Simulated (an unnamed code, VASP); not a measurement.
GaGe3: VASP beside the unnamed code

The input INCAR:

```
PREC     = Accurate       # precision mode
ENCUT    = 520            # plane-wave cutoff, eV
EDIFF    = 1E-6           # SCF threshold, eV
ISMEAR   = -1             # smearing method
SIGMA    = 0.05           # smearing width, eV
LREAL    = False          # projectors in reciprocal space
LASPH    = True           # aspherical terms in the spheres
NELM     = 100            # most SCF steps
ALGO     = Normal         # electronic algorithm
ISIF     = 2              # what is computed and relaxed
LWAVE    = False          # write WAVECAR
LCHARG   = False          # write CHGCAR
GGA      = PE             # functional
NBANDS   = 65             # bands
```

Contents of KPOINTS:

```
regular mesh
0
Gamma
  5 5 5
```

File POSCAR:

```
GaGe3
1.0
    5.9448666689      0.0000000000      0.0000000000
   -2.9724333344      5.1484055573      0.0000000000
    0.0000000000      0.0000000000      5.0011593576
Ge Ga
6 2
Direct
    0.1635615050      0.3271230100      0.2500000000
    0.1635615050      0.8364384950      0.2500000000
    0.6728769900      0.8364384950      0.2500000000
    0.8364384950      0.6728769900      0.7500000000
    0.8364384950      0.1635615050      0.7500000000
    0.3271230100      0.1635615050      0.7500000000
    0.3333333333      0.6666666667      0.7500000000
    0.6666666667      0.3333333333      0.2500000000
```

The input input.yaml:

```yaml
crystal:
  lattice:
    - [5.9448666689, 0.0, 0.0]
    - [-2.9724333344, 5.1484055573, 0.0]
    - [0.0, 0.0, 5.0011593576]
  atoms:
    - { symbol: Ge, position: [0.163561505, 0.32712301, 0.25] }
    - { symbol: Ge, position: [0.163561505, 0.836438495, 0.25] }
    - { symbol: Ge, position: [0.67287699, 0.836438495, 0.25] }
    - { symbol: Ge, position: [0.836438495, 0.67287699, 0.75] }
    - { symbol: Ge, position: [0.836438495, 0.163561505, 0.75] }
    - { symbol: Ge, position: [0.32712301, 0.163561505, 0.75] }
    - { symbol: Ga, position: [0.3333333333, 0.6666666667, 0.75] }
    - { symbol: Ga, position: [0.6666666667, 0.3333333333, 0.25] }
hamiltonian:
  xc: pbe
  pseudopotentials: { kind: paw }
kpoints:
  mp_grid: { grid: [5, 5, 5] }
scf:
  occupations: { method: fermi_dirac, width: 0.05 }
output:
  forces: true
  stress: true
  eigenvalues: true
  write_density: true
  write_potential: true
  elf: true
  volumetric_format: npy
```

Alike in both runs: task single point; functional PBE; k mesh 5 × 5 × 5; occupations fermi-dirac, width 0.05 eV; no spin polarisation.

|  | VASP | unnamed code |
| --- | --- | --- |
| version | VASP 6.6.1 | unnamed code |
| potentials or method | VASP PAW PBE potentials, release 64 (Ge_d, Ga_d) | unnamed-code PAW |
| plane-wave cutoff (eV) | 520 | 420 |
| valence electrons in the cell | 110 | 110 |

The unnamed code gave:

- gap on the k mesh at the Fermi level (eV): none
- pressure (GPa): 0.4
- rms of the force components (eV/Å): 0.103

What did VASP give for the same quantities?

gap on the k mesh at the Fermi level (eV): none; pressure (GPa): 0.4; rms of the force components (eV/Å): 0.104.

Atom by atom the forces differ by 0.001 eV/Å (rms over components). A gap of «none» marks a metal or a gap that the smearing closes.

Run times:

- unnamed code: 2.8 s of wall time on 4 threads of an Arm Neoverse V2, started by `dft run input.yaml --threads 4 --pin off --max-ram 10240MiB --backend cpu --events-out ev --progress --plain --runs-dir out`.

Each run was timed once on a host shared with other jobs, which can slow it. A time includes anything else that the run computed. The unnamed code was a development build. These times show the scale of the cost.
